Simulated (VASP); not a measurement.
# MoS2 in VASP: single point with LDA

Aim: the single point of MoS2 with LDA.

All numbers are computed with VASP 6.6.1; they aren't measurements. Logs are shortened: lines on timing, memory, paths and dates and some standing lists are left out, and cuts for length are marked.

### Step 1. The cell of the first run

The cell holds a sheet with vacuum, 3 atoms: a = 3.120 Å, b = 3.120 Å, c = 30.040 Å, α = 90.00°, β = 90.00°, γ = 120.00°.

### Step 2. Single point, LDA

INCAR reads:

```
ALGO = Normal
DIPOL = 0.5 0.5 0.285
EDIFF = 1E-6
ENCUT = 400
GGA = CA
GGA_COMPAT = F
IDIPOL = 3
ISIF = 2
ISMEAR = 0
LASPH = T
LCHARG = T
LDIPOL = T
LELF = T
LREAL = F
LVACPOTAV = T
LVHAR = T
LWAVE = F
NBANDS = 20
NELM = 120
NELMDL = -8
PREC = Accurate
SIGMA = 0.03
```

KPOINTS reads:

```
k-points
0
Gamma
  12 12 1
```

POSCAR reads:

```
MoS2
1.0
    3.1200747846      0.0000000000      0.0000000000
   -1.5600373923      2.7020640251      0.0000000000
    0.0000000000      0.0000000000     30.0399999981
S Mo
2 1
Direct
    0.6666666667      0.3333333333      0.2332572927
    0.6666666667      0.3333333333      0.3366494983
    0.3333333333      0.6666666667      0.2849533955
```

Potentials or basis: VASP PAW LDA potentials, release 64 (S, Mo_sv).

Command:

```console
> cat potpaw_LDA.64/S/POTCAR potpaw_LDA.64/Mo_sv/POTCAR > POTCAR
> mpirun -np 1 vasp_std > vasp.out
```

OUTCAR:

```text
EDIFF = 1E-6
   ENCUT = 400
   GGA = CA
   ISIF = 2
   ISMEAR = 0
   LASPH = T
   LREAL = F
   NELM = 120
   NELMDL = -8
   PREC = Accurate

 ion  position               nearest neighbor table
   1  0.667  0.333  0.233-   3 2.38   3 2.38   3 2.38
   2  0.667  0.333  0.337-   3 2.38   3 2.38   3 2.38
   3  0.333  0.667  0.285-   1 2.38   2 2.38   1 2.38   2 2.38   1 2.38   2 2.38

  LATTYP: Found a hexagonal cell.
 ALAT       =     3.1200747846
 C/A-ratio  =     9.6279743506

  Lattice vectors:

 A1 = (   3.1200747846,   0.0000000000,   0.0000000000)
 A2 = (  -1.5600373923,   2.7020640251,   0.0000000000)
 A3 = (   0.0000000000,   0.0000000000,  30.0399999981)

Analysis of symmetry for initial positions (statically):
=====================================================================
 Subroutine PRICEL returns:
 Original cell was already a primitive cell.

 Routine SETGRP: Setting up the symmetry group for a
 hexagonal supercell.

 Subroutine GETGRP returns: Found 12 space group operations
 (whereof  6 operations were pure point group operations)
 out of a pool of 24 trial point group operations.

The static configuration has the point symmetry C_3v.
 The point group associated with its full space group is D_3h.

Analysis of symmetry for dynamics (positions and initial velocities):
=====================================================================
 Subroutine PRICEL returns:
 Original cell was already a primitive cell.

 Routine SETGRP: Setting up the symmetry group for a
 hexagonal supercell.

 Subroutine GETGRP returns: Found 12 space group operations
 (whereof  6 operations were pure point group operations)
 out of a pool of 24 trial point group operations.

The dynamic configuration has the point symmetry C_3v.
 The point group associated with its full space group is D_3h.

 Subroutine INISYM returns: Found 12 space group operations
 (whereof  6 operations are pure point group operations),
 and found     1 'primitive' translations

----------------------------------------------------------------------------------------

                                     Primitive cell

  volume of cell :     253.2565

  direct lattice vectors                    reciprocal lattice vectors
     3.120074785  0.000000000  0.000000000     0.320505138  0.185043728  0.000000000
    -1.560037392  2.702064025  0.000000000     0.000000000  0.370087456  0.000000000
     0.000000000  0.000000000 30.039999998     0.000000000  0.000000000  0.033288948

  length of vectors
     3.120074785  3.120074785 30.039999998     0.370087456  0.370087456  0.033288948

  position of ions in fractional coordinates (direct lattice)
     0.666666667  0.333333333  0.233257293
     0.666666667  0.333333333  0.336649498
     0.333333333  0.666666667  0.284953395

  ion indices of the primitive-cell ions
   primitive index   ion index
                 1           1
                 2           2
                 3           3

----------------------------------------------------------------------------------------

 KPOINTS: k-points

Automatic generation of k-mesh.
 Grid dimensions read from file:
 generate k-points for:   12   12    1

 Generating k-lattice:

  Cartesian coordinates                     Fractional coordinates (reciprocal lattice)
     0.026708762  0.015420311  0.000000000     0.083333333  0.000000000  0.000000000
     0.000000000  0.030840621  0.000000000     0.000000000  0.083333333  0.000000000
     0.000000000  0.000000000  0.033288948     0.000000000  0.000000000  1.000000000

  Length of vectors
     0.030840621  0.030840621  0.033288948

  Shift w.r.t. Gamma in fractional coordinates (k-lattice)
     0.000000000  0.000000000  0.000000000

 Subroutine IBZKPT returns following result:
 ===========================================

 Found     19 irreducible k-points:

 Following reciprocal coordinates:
            Coordinates               Weight
  0.000000  0.000000  0.000000      1.000000
  0.083333  0.000000  0.000000      6.000000
  0.166667  0.000000  0.000000      6.000000
  0.250000  0.000000  0.000000      6.000000
  0.333333  0.000000  0.000000      6.000000
  0.416667  0.000000  0.000000      6.000000
[... 11 lines left out ...]
  0.333333  0.250000  0.000000     12.000000
  0.333333  0.333333  0.000000      2.000000
   k-points           NKPTS =     19   k-points in BZ     NKDIM =     19   number of bands    NBANDS=     20
   number of dos      NEDOS =    301   number of ions     NIONS =      3
   total plane-waves  NPLWV =  78400
   dimension x,y,z NGX =    20 NGY =   20 NGZ =  196
   dimension x,y,z NGXF=    40 NGYF=   40 NGZF=  392
   ions per type =               2   1
   NGX,Y,Z   is equivalent  to a cutoff of  10.66, 10.66, 10.85 a.u.
   NGXF,Y,Z  is equivalent  to a cutoff of  21.31, 21.31, 21.69 a.u.
 SYSTEM =  unknown system
   PREC   = accura    normal or accurate (medium, high low for compatibility)
   ISTART =      0    job   : 0-new  1-cont  2-samecut
   ICHARG =      2    charge: 1-file 2-atom 10-const
   ISPIN  =      1    spin polarized calculation?
   LNONCOLLINEAR =      F non collinear calculations
   LSORBIT =      F    spin-orbit coupling
   LASPH  =      T    aspherical Exc in radial PAW
   ENCUT  =  400.0 eV  29.40 Ry    5.42 a.u.   5.09  5.09 48.99*2*pi/ulx,y,z
   NELM   =    120;   NELMIN=  2; NELMDL= -8     # of ELM steps
   EDIFF  = 0.1E-05   stopping-criterion for ELM
   LREAL  =      F    real-space projection
   EDIFFG = 0.1E-04   stopping-criterion for IOM
   NSW    =      0    number of steps for IOM
   IBRION =     -1    ionic relax: 0-MD 1-quasi-New 2-CG
   NFREE  =      0    steps in history (QN), initial steepest desc. (CG)
   ISIF   =      2    stress and relaxation
   ISYM   =      2    0-nonsym 1-usesym 2-fastsym
   POTIM  = 0.5000    time-step for ionic-motion
   TEBEG  =    0.0;   TEEND  =   0.0 temperature during run
   PSTRESS=    0.0 pullay stress
   NELECT =      26.0000    total number of electrons
   NUPDOWN=      -1.0000    fix difference up-down
   EMIN   =  10.00;   EMAX   =-10.00  energy-range for DOS
   EFERMI =   0.00;   METHOD = LEGACY
   ISMEAR =     0;   SIGMA  =   0.03  broadening in eV -4-tet -1-fermi 0-gaus
   EFERMI_NEDOS =   21; number of points for ismear=-14 and -15
   IALGO  =     38    algorithm
   IMIX   =      4    mixing-type and parameters
     AMIX     =   0.40;   BMIX     =  1.00
     AMIX_MAG =   1.60;   BMIX_MAG =  1.00
  volume/ion in A,a.u.               =      84.42       569.69
  Fermi-wavevector in a.u.,A,eV,Ry     =   0.766559  1.448587  7.994962  0.587613
  Thomas-Fermi vector in A             =   1.866925
   LORBIT       =      0    0 simple, 1 ext, 2 COOP (PROOUT), +10 PAW based schemes
   GGA     = CA    functional components
   LHFCALC =     F    Hartree Fock is set to
   AEXX    =    0.0000 exact exchange contribution
   IVDW    =     0    specifies the selected vdW correction
   LEPSILON=     F    determine dielectric tensor
   LRPA    =     F    only Hartree local field effects (RPA)
 non-spin polarized calculation
 Gauss-broadening in eV      SIGMA  =   0.03
  energy-cutoff  :      400.00
  volume of cell :      253.26
 maximum number of plane-waves:      4641
   NGX = 11   NGY = 11   NGZ = 97

 dipolmoment           0.000000      0.000000     -0.000007 electrons x Angstroem

 number of electron      26.0000001 magnetization

 dipolmoment           0.000000      0.000000      0.000005 electrons x Angstroem

 Free energy of the ion-electron system (eV)
  ---------------------------------------------------
  ext. energy  EPLUGINS =         0.00000000
  ---------------------------------------------------
  free energy    TOTEN  =       -24.36509317 eV

  energy without entropy =      -24.36509317  energy(sigma->0) =      -24.36509317

 E-fermi :  -3.3118     XC(G=0):  -2.6640

 val. band max:       -3.4460374622   @ k =   0.3333   0.3333   0.0000
 cond. band min:      -1.5770217016   @ k =   0.3333   0.3333   0.0000
 fundamental gap:      1.8690157606
 Fermi energy:        -3.3118377941

 k-point     1 :       0.0000    0.0000    0.0000
  band No.  band energies     occupation
      1     -63.8480      2.00000
      2     -38.2473      2.00000
      3     -37.9501      2.00000
      4     -37.9501      2.00000
      5     -17.6856      2.00000
      6     -16.2896      2.00000
[... 12 lines left out ...]
     19       2.3193      0.00000
     20       2.7489      0.00000

 k-point     2 :       0.0833    0.0000    0.0000
  band No.  band energies     occupation
      1     -63.8446      2.00000
      2     -38.2409      2.00000
      3     -37.9824      2.00000
      4     -37.9574      2.00000
      5     -17.5724      2.00000
      6     -16.2444      2.00000
[... 12 lines left out ...]
     19       2.4598      0.00000
     20       2.9018      0.00000

 k-point     3 :       0.1667    0.0000    0.0000
  band No.  band energies     occupation
      1     -63.8353      2.00000
      2     -38.2233      2.00000
      3     -38.0703      2.00000
      4     -37.9773      2.00000
      5     -17.2500      2.00000
      6     -16.1159      2.00000
[... 12 lines left out ...]
     19       2.8680      0.00000
     20       3.3315      0.00000

 k-point     4 :       0.2500    0.0000    0.0000
  band No.  band energies     occupation
      1     -63.8226      2.00000
      2     -38.1991      2.00000
      3     -38.1887      2.00000
      4     -38.0043      2.00000
      5     -16.7710      2.00000
      6     -15.9266      2.00000
[... 314 lines left out ...]
 k-point    18 :       0.3333    0.2500    0.0000
  band No.  band energies     occupation
      1     -63.7924      2.00000
      2     -38.3388      2.00000
      3     -38.1949      2.00000
      4     -38.1418      2.00000
      5     -15.3671      2.00000
      6     -15.3431      2.00000
[... 12 lines left out ...]
     19       4.8791      0.00000
     20       5.8814      0.00000

 k-point    19 :       0.3333    0.3333    0.0000
  band No.  band energies     occupation
      1     -63.7907      2.00000
      2     -38.3037      2.00000
      3     -38.2499      2.00000
      4     -38.1386      2.00000
      5     -15.2959      2.00000
      6     -15.2764      2.00000
[... 12 lines left out ...]
     19       4.1682      0.00000
     20       6.1495      0.00000

------------------------ aborting loop because EDIFF is reached ----------------------------------------

  FORCE on cell =-STRESS in cart. coord.  units (eV):
  Direction    XX          YY          ZZ          XY          YZ          ZX
  --------------------------------------------------------------------------------------
  -------------------------------------------------------------------------------------
  Total       -0.0276974     -0.0276974     -0.0536779      0.0000000     -0.0000000      0.0000000
  in kB       -0.1752220     -0.1752220     -0.3395824      0.0000000     -0.0000000      0.0000000
  external PRESSURE =      -0.2300088 kB  Pullay stress =       0.0000000 kB

 VOLUME and BASIS-vectors are now :
 -----------------------------------------------------------------------------
  energy-cutoff  :      400.00
  volume of cell :      253.26
      direct lattice vectors                 reciprocal lattice vectors
     3.120074785  0.000000000  0.000000000     0.320505138  0.185043728  0.000000000
    -1.560037392  2.702064025  0.000000000     0.000000000  0.370087456  0.000000000
     0.000000000  0.000000000 30.039999998     0.000000000  0.000000000  0.033288948

 POSITION                                       TOTAL-FORCE (eV/Angst)
 -----------------------------------------------------------------------------------
      1.56004      0.90069      7.00705        -0.000000      0.000000     -0.013557
      1.56004      0.90069     10.11295        -0.000000      0.000000      0.013557
     -0.00000      1.80138      8.56000         0.000000     -0.000000      0.000000
 -----------------------------------------------------------------------------------
    total drift:                                0.000001     -0.000000      0.000067

  FREE ENERGIE OF THE ION-ELECTRON SYSTEM (eV)
  ---------------------------------------------------
  free  energy   TOTEN  =       -24.3650931651 eV

  energy  without entropy=      -24.3650931651  energy(sigma->0) =      -24.36509317

 vacuum level on the upper side and lower side of the slab         2.709         2.709
```

It took 80 s on 1 thread of Intel Xeon 8481C, shared host; peak memory 0.24 GiB.

Results:

| Quantity | Value |
| --- | --- |
| Free energy | -24.3651 eV |
| Largest force | 0.014 eV/Å |
| Band gap on the k mesh | 1.87 eV |

Forces on the atoms (eV/Å):
```
S    0.000  0.000 -0.014
S    0.000  0.000  0.014
Mo   0.000  0.000  0.000
```
